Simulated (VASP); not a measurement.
A run of VASP 6.6.1:

The input INCAR:

```
PREC = Accurate
ENCUT = 400
EDIFF = 1E-6
ISMEAR = 0
SIGMA = 0.02
LREAL = False
LASPH = True
NELM = 120
ALGO = Normal
ISIF = 2
LWAVE = False
LCHARG = True
LDIPOL = True
IDIPOL = 3
DIPOL = 0.5 0.5 0.472
GGA = PE
IVDW = 12
LELF = True
LVHAR = True
LVACPOTAV = True
NBANDS = 19
GGA_COMPAT = False
NELMDL = -8
```

The input KPOINTS:

```
Automatic mesh
0
Gamma
  9 9 1
```

Contents of POSCAR:

```
AlPCl2
1.0
    3.8250000000      0.0000000000      0.0000000000
   -1.9125000000      3.3125471695      0.0000000000
    0.0000000000      0.0000000000     33.9600000000
Al P Cl
1 1 2
Direct
    0.3333333333      0.6666666667      0.4836620782
    0.6666666667      0.3333333333      0.4602767898
    0.3333333333      0.6666666667      0.5475697700
    0.6666666667      0.3333333333      0.3971575203
```

Potentials or basis: VASP PAW PBE potentials, release 64 (Al, P, Cl).

The run is started by

```sh
$ cat potpaw_PBE.64/Al/POTCAR potpaw_PBE.64/P/POTCAR potpaw_PBE.64/Cl/POTCAR > POTCAR
$ mpirun -np 1 vasp_std > vasp.out
```

Hardware: 1 thread of Intel(R) Xeon(R) Processor (Emerald Rapids), with other jobs on the host.

Problem. Estimate the wall time of this run.

Solution. It took 3.2 min on 1 thread of Intel(R) Xeon(R) Processor (Emerald Rapids), with other jobs on the host, peak memory 0.45 GiB. Counts: scf iterations 26, k points 12.
